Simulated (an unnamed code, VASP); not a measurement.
# One calculation of VAgSe6N2, two programs

```xyz
10
Lattice="6.1479 0.0000 0.0000 3.0740 -5.3431 0.0000 1.9591 0.0000 -6.4808" Properties=species:S:1:pos:R:3 pbc="T T T"
V     3.0740   -1.8487    0.0000
Se    5.8576   -3.5233   -4.7971
Se    8.3974   -3.5233   -1.6837
Se    6.0581   -0.2543   -4.8502
Se    2.0490   -0.2543   -1.6306
Se    4.9550   -1.7173   -1.6507
Se    3.1521   -1.7173   -4.8302
Ag    6.1479   -3.5479    0.0000
N     1.9508    0.0000   -5.4141
N     6.1562    0.0000   -1.0667
```

Alike in both runs: task single point; functional r2SCAN; k mesh 5 × 5 × 4; no spin polarisation.

|  | VASP | unnamed code |
| --- | --- | --- |
| version | VASP 6.6.1 | unnamed code |
| potentials or method | VASP PAW PBE potentials, release 64 (V_sv, Se, Ag, N) | PAW plane waves |
| plane-wave cutoff (eV) | 520 | 500 |
| occupations | fermi-dirac, width 0.1 eV | fermi-dirac |
| valence electrons in the cell | 70 | 138 |

The unnamed code gave:

* pressure (GPa): -6.4
* rms of the force components (eV/Å): 0.641

**Question.** What did VASP give for the same quantities?

**Answer.** Pressure (GPa): -6.4; rms of the force components (eV/Å): 0.635.

VASP's potentials were made for PBE, not for r2SCAN. VASP's potentials hold 70 valence electrons a cell and the unnamed code's 138, so a difference there can come from the potentials and not from the codes.
